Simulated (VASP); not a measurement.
**NaH: single point with PBE**

NaH:

```xyz
4
Lattice="3.9533 0.0000 0.0000 -1.9766 3.4236 0.0000 0.0000 0.0000 4.8283" Properties=species:S:1:pos:R:3 pbc="T T T"
Na    0.0000    2.2824   -0.3018
Na    1.9766    1.1412    2.1124
H     0.0000    2.2824    2.1124
H     1.9766    1.1412    4.5265
```

```
Program             : VASP 6.6.1
Task                : single point
Functional          : PBE
Potentials or basis : VASP PAW PBE potentials, release 64 (Na_pv, H)
Cutoff              : 500 eV
k mesh              : 6 × 6 × 2
Occupations         : gaussian, width 0.01 eV
Spin                : no spin polarisation
```

```yaml
Pressure: 0.3 GPa
Band_gap_on_the_k_mesh: 3.33 eV (least direct gap 4.24 eV)
```

Levels at points of the mesh, in eV from the valence-band top:
| k point | band 6 | band 7 | band 8 | band 9 | band 10 | band 11 |
| --- | --- | --- | --- | --- | --- | --- |
| (0.00, 0.00, 0.00) | -22.22 | -3.34 | -0.02 | 4.91 | 7.97 | 10.30 |
| (0.50, 0.00, 0.00) | -22.23 | -1.51 | -0.61 | 3.87 | 7.54 | 7.61 |
| (0.00, 0.00, 0.50) | -22.25 | -2.02 | -2.02 | 6.94 | 6.94 | 11.07 |
| (0.50, 0.00, 0.50) | -22.23 | -0.82 | -0.82 | 3.96 | 3.96 | 8.51 |

Wall time 22 s on 1 thread of Intel Xeon 8259CL, with other jobs on the host, peak memory 0.17 GiB.

Caveat: the k points lie up to 0.65 Å⁻¹ apart; the structure was generated, so it needn't be the stable form of NaH. A k mesh can miss the band edges.
